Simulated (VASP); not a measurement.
## Al2Ru: single point with LDA

Al2Ru:

```
CELL_PARAMETERS angstrom
0.00000 3.82675 4.20703
2.39471 0.00000 4.20703
2.39471 3.82675 0.00000
ATOMIC_POSITIONS crystal
Al 0.07890 0.42110 0.07890
Al 0.42110 0.07890 0.42110
Al 0.17110 0.82890 0.17110
Al 0.82890 0.17110 0.82890
Ru 0.75000 0.75000 0.75000
Ru 0.50000 0.50000 0.50000
```

```json
{"Program": "VASP 6.6.1", "Task": "single point", "Functional": "LDA", "Potentials or basis": "VASP PAW LDA potentials, release 64 (Al, Ru_pv)", "Cutoff": "520 eV", "k mesh": "10 × 10 × 10", "Occupations": "gaussian, width 0.03 eV", "Spin": "no spin polarisation"}
```

```json
{"Pressure": "9.4 GPa", "Largest force": "0.168 eV/Å", "Band gap on the k mesh": "0.38 eV (least direct gap 1.27 eV)"}
```

Forces on the atoms (eV/Å):
```
Al   0.000 -0.168  0.000
Al   0.000  0.168  0.000
Al   0.000  0.168  0.000
Al   0.000 -0.168  0.000
Ru   0.000  0.000  0.000
Ru   0.000  0.000  0.000
```

Stress tensor (GPa, compression positive):
```
-3.09  0.00  0.00
 0.00 15.29  0.00
 0.00  0.00 16.04
```

Levels at points of the mesh, in eV from the valence-band top:
```tsv
k point	band 16	band 17	band 18	band 19	band 20	band 21	band 22	band 23	band 24	band 25
(0.00, 0.00, 0.00)	-2.64	-2.18	-1.06	-0.65	0.00	1.92	2.45	2.73	2.97	3.23
(0.50, 0.00, 0.00)	-2.57	-2.17	-1.89	-0.96	-0.63	0.64	1.10	2.24	3.64	4.54
(0.50, 0.50, 0.00)	-2.18	-1.50	-1.50	-1.28	-1.28	2.35	2.35	3.18	3.18	4.06
(0.50, 0.00, 0.50)	-2.88	-2.15	-2.15	-1.27	-1.27	2.36	2.36	2.98	2.98	3.41
(0.00, 0.50, 0.50)	-2.92	-2.40	-2.40	-1.07	-1.07	0.53	0.53	5.00	5.00	5.51
```

Run time: 5 min on 1 thread of Intel(R) Xeon(R) Platinum 8488C (Sapphire Rapids) (shared host), peak memory 0.41 GiB.

Caveat: the stress differs along the axes, from -3 to 16 GPa. A k mesh can miss the band edges.
